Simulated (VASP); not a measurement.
# MgS (I-4m2) in VASP: a series of runs, part 2 of 2

VASP 6.6.1.

**3. Single point, PBEsol (strained cell)**

Input file INCAR:

```
SYSTEM = MgS
PREC = Accurate
ENCUT = 600
EDIFF = 1E-6
ISMEAR = 0
SIGMA = 0.02
LREAL = .FALSE.
LASPH = .TRUE.
NELM = 120
ALGO = Normal
ISIF = 2
LWAVE = .FALSE.
LCHARG = .FALSE.
GGA = PS
NBANDS = 11
GGA_COMPAT = .FALSE.
```

Input file KPOINTS:

```
regular mesh
0
G
  6 6 6
  0 0 0
```

Input file POSCAR:

```
MgS
1.0
    0.0000000000      2.8539585523      2.8087473277
    2.8539585523      0.0000000000      2.8087473277
    2.8539585523      2.8539585523      0.0000000000
Mg S
1 1
Direct
    0.0000000000      0.0000000000      0.0000000000
    0.2500000000      0.2500000000      0.2500000000
```

Potentials or basis: VASP PAW PBE potentials, release 64 (Mg, S).

Started as:

```
$ cat potpaw_PBE.64/Mg/POTCAR potpaw_PBE.64/S/POTCAR > POTCAR
$ mpirun -np 1 vasp_std > vasp.out
```

OUTCAR:

```text
SYSTEM = MgS
   PREC = Accurate
   ENCUT = 600
   EDIFF = 1E-6
   ISMEAR = 0
   LREAL = .FALSE.
   LASPH = .TRUE.
   NELM = 120
   ISIF = 2
   GGA = PS

 ion  position               nearest neighbor table
   1  0.000  0.000  0.000-   2 2.46   2 2.46   2 2.46   2 2.46
   2  0.250  0.250  0.250-   1 2.46   1 2.46   1 2.46   1 2.46

  LATTYP: Found a body centered tetragonal cell.
 ALAT       =     4.0361068911
 C/A-ratio  =     1.3918101792

  Lattice vectors:

 A1 = (   0.0000000000,  -2.8539585523,  -2.8087473277)
 A2 = (   0.0000000000,   2.8539585523,  -2.8087473277)
 A3 = (   2.8539585523,   0.0000000000,   2.8087473277)

Analysis of symmetry for initial positions (statically):
=====================================================================
 Subroutine PRICEL returns:
 Original cell was already a primitive cell.

 Routine SETGRP: Setting up the symmetry group for a
 body centered tetragonal supercell.

 Subroutine GETGRP returns: Found  8 space group operations
 (whereof  8 operations were pure point group operations)
 out of a pool of 16 trial point group operations.

The static configuration has the point symmetry D_2d.

Analysis of symmetry for dynamics (positions and initial velocities):
=====================================================================
 Subroutine PRICEL returns:
 Original cell was already a primitive cell.

 Routine SETGRP: Setting up the symmetry group for a
 body centered tetragonal supercell.

 Subroutine GETGRP returns: Found  8 space group operations
 (whereof  8 operations were pure point group operations)
 out of a pool of 16 trial point group operations.

The dynamic configuration has the point symmetry D_2d.

 Subroutine INISYM returns: Found  8 space group operations
 (whereof  8 operations are pure point group operations),
 and found     1 'primitive' translations

----------------------------------------------------------------------------------------

                                     Primitive cell

  volume of cell :      45.7549

  direct lattice vectors                    reciprocal lattice vectors
     0.000000000  2.853958552  2.808747328    -0.175195256  0.175195256  0.178015301
     2.853958552  0.000000000  2.808747328     0.175195256 -0.175195256  0.178015301
     2.853958552  2.853958552  0.000000000     0.175195256  0.175195256 -0.178015301

  length of vectors
     4.004265347  4.004265347  4.036106891     0.305083928  0.305083928  0.305083928

  position of ions in fractional coordinates (direct lattice)
     0.000000000  0.000000000  0.000000000
     0.250000000  0.250000000  0.250000000

  ion indices of the primitive-cell ions
   primitive index   ion index
                 1           1
                 2           2

----------------------------------------------------------------------------------------

 KPOINTS: regular mesh

Automatic generation of k-mesh.
 Grid dimensions read from file:
 generate k-points for:    6    6    6

 Generating k-lattice:

  Cartesian coordinates                     Fractional coordinates (reciprocal lattice)
[... 22 lines left out ...]
  0.333333  0.166667  0.000000      8.000000
[... 16 lines left out ...]
  0.333333  0.000000  0.333333      4.000000
  0.500000 -0.000000  0.333333     16.000000
 [... further k-points ...]
   k-points           NKPTS =     30   k-points in BZ     NKDIM =     30   number of bands    NBANDS=     11
   number of dos      NEDOS =    301   number of ions     NIONS =      2
   total plane-waves  NPLWV =  32768
   dimension x,y,z NGX =    32 NGY =   32 NGZ =   32
   dimension x,y,z NGXF=    64 NGYF=   64 NGZF=   64
   ions per type =               1   1
   NGX,Y,Z   is equivalent  to a cutoff of  13.29, 13.29, 13.18 a.u.
   NGXF,Y,Z  is equivalent  to a cutoff of  26.57, 26.57, 26.36 a.u.
 SYSTEM =  MgS
   PREC   = accura    normal or accurate (medium, high low for compatibility)
   ISTART =      0    job   : 0-new  1-cont  2-samecut
   ICHARG =      2    charge: 1-file 2-atom 10-const
   ISPIN  =      1    spin polarized calculation?
   LNONCOLLINEAR =      F non collinear calculations
   LSORBIT =      F    spin-orbit coupling
   LASPH  =      T    aspherical Exc in radial PAW
   ENCUT  =  600.0 eV  44.10 Ry    6.64 a.u.   8.00  8.00  8.06*2*pi/ulx,y,z
   NELM   =    120;   NELMIN=  2; NELMDL= -5     # of ELM steps
   EDIFF  = 0.1E-05   stopping-criterion for ELM
   LREAL  =      F    real-space projection
   EDIFFG = 0.1E-04   stopping-criterion for IOM
   NSW    =      0    number of steps for IOM
   IBRION =     -1    ionic relax: 0-MD 1-quasi-New 2-CG
   NFREE  =      0    steps in history (QN), initial steepest desc. (CG)
   ISIF   =      2    stress and relaxation
   ISYM   =      2    0-nonsym 1-usesym 2-fastsym
   POTIM  = 0.5000    time-step for ionic-motion
   TEBEG  =    0.0;   TEEND  =   0.0 temperature during run
   PSTRESS=    0.0 pullay stress
   NELECT =       8.0000    total number of electrons
   NUPDOWN=      -1.0000    fix difference up-down
   EMIN   =  10.00;   EMAX   =-10.00  energy-range for DOS
   EFERMI =   0.00;   METHOD = LEGACY
   ISMEAR =     0;   SIGMA  =   0.02  broadening in eV -4-tet -1-fermi 0-gaus
   EFERMI_NEDOS =   21; number of points for ismear=-14 and -15
   IALGO  =     38    algorithm
   IMIX   =      4    mixing-type and parameters
     AMIX     =   0.40;   BMIX     =  1.00
     AMIX_MAG =   1.60;   BMIX_MAG =  1.00
  volume/ion in A,a.u.               =      22.88       154.38
  Fermi-wavevector in a.u.,A,eV,Ry     =   0.915431  1.729913 11.401865  0.838013
  Thomas-Fermi vector in A             =   2.040171
   LORBIT       =      0    0 simple, 1 ext, 2 COOP (PROOUT), +10 PAW based schemes
   GGA     = PS    functional components
   LHFCALC =     F    Hartree Fock is set to
   AEXX    =    0.0000 exact exchange contribution
   IVDW    =     0    specifies the selected vdW correction
   LEPSILON=     F    determine dielectric tensor
   LRPA    =     F    only Hartree local field effects (RPA)
 non-spin polarized calculation
 Gauss-broadening in eV      SIGMA  =   0.02
  energy-cutoff  :      600.00
  volume of cell :       45.75
 maximum number of plane-waves:      1548
   NGX = 15   NGY = 15   NGZ = 17

 number of electron       8.0000001 magnetization

 Free energy of the ion-electron system (eV)
  ---------------------------------------------------
  ext. energy  EPLUGINS =         0.00000000
  ---------------------------------------------------
  free energy    TOTEN  =        -8.91526855 eV

  energy without entropy =       -8.91526855  energy(sigma->0) =       -8.91526855

 E-fermi :   1.0714     XC(G=0):  -8.5446

 val. band max:        0.9773474466   @ k =   0.0000   0.0000   0.0000
 cond. band min:       4.2051092258   @ k =   0.0000   0.0000   0.0000
 fundamental gap:      3.2277617792
 Fermi energy:         1.0713722553

 k-point     1 :       0.0000    0.0000    0.0000
  band No.  band energies     occupation
      1     -10.2909      2.00000
      2       0.9374      2.00000
      3       0.9374      2.00000
      4       0.9773      2.00000
      5       4.2051      0.00000
      6       8.7976      0.00000
      7       8.7976      0.00000
      8       8.8120      0.00000
      9      11.5827      0.00000
     10      11.8448      0.00000
     11      14.4299      0.00000
[... 309 lines left out ...]
 k-point    24 :       0.5000   -0.0000    0.3333
  band No.  band energies     occupation
      1      -9.4565      2.00000
      2      -1.6956      2.00000
      3      -0.4262      2.00000
      4       0.0913      2.00000
      5       5.3985      0.00000
      6       7.2743      0.00000
      7      10.2180      0.00000
      8      11.2606      0.00000
      9      12.5167      0.00000
     10      14.4123      0.00000
     11      15.3406      0.00000

 [... further k-points ...]

------------------------ aborting loop because EDIFF is reached ----------------------------------------

  FORCE on cell =-STRESS in cart. coord.  units (eV):
  Direction    XX          YY          ZZ          XY          YZ          ZX
  --------------------------------------------------------------------------------------
  -------------------------------------------------------------------------------------
  Total       -0.2716096     -0.2716096     -0.1836550      0.0000000      0.0000000      0.0000000
  in kB       -9.5108139     -9.5108139     -6.4309514      0.0000000      0.0000000      0.0000000
  external PRESSURE =      -8.4841931 kB  Pullay stress =       0.0000000 kB

 VOLUME and BASIS-vectors are now :
 -----------------------------------------------------------------------------
  energy-cutoff  :      600.00
  volume of cell :       45.75
      direct lattice vectors                 reciprocal lattice vectors
     0.000000000  2.853958552  2.808747328    -0.175195256  0.175195256  0.178015301
     2.853958552  0.000000000  2.808747328     0.175195256 -0.175195256  0.178015301
     2.853958552  2.853958552  0.000000000     0.175195256  0.175195256 -0.178015301

 POSITION                                       TOTAL-FORCE (eV/Angst)
 -----------------------------------------------------------------------------------
      0.00000      0.00000      0.00000         0.000000      0.000000     -0.000000
      1.42698      1.42698      1.40437        -0.000000     -0.000000      0.000000
 -----------------------------------------------------------------------------------
    total drift:                               -0.000000     -0.000000      0.000000

  FREE ENERGIE OF THE ION-ELECTRON SYSTEM (eV)
  ---------------------------------------------------
  free  energy   TOTEN  =        -8.9152685469 eV

  energy  without entropy=       -8.9152685469  energy(sigma->0) =       -8.91526855
```

stdout:

```text
POSCAR found type information on POSCAR MgS
 POSCAR found :  2 types and       2 ions
 scaLAPACK will be used
 -----------------------------------------------------------------------------
|                                                                             |
|                                                                             |
|     You enforced a specific xc type in the INCAR file but a different       |
|     I HOPE YOU KNOW WHAT YOU ARE DOING!                                     |
|                                                                             |
 -----------------------------------------------------------------------------

 LDA part: xc-table for (Slater+PW92), standard interpolation
 POSCAR, INCAR and KPOINTS ok, starting setup
 FFT: planning ... GRIDC
 FFT: planning ... GRID_SOFT
 FFT: planning ... GRID
 WAVECAR not read
 entering main loop
```

It took 27 s on 1 thread of Intel Xeon 8481C, shared host; peak memory 0.18 GiB.

Results:

| Quantity | Value |
| --- | --- |
| Free energy | -8.9153 eV |
| Pressure | -0.8 GPa |
| Band gap on the k mesh | 3.23 eV |

Caveat: the cell differs from its parent crystal (strained cell); the PAW data sets were made with another functional, which shifts forces and pressure a little. A k mesh can miss the band edges.
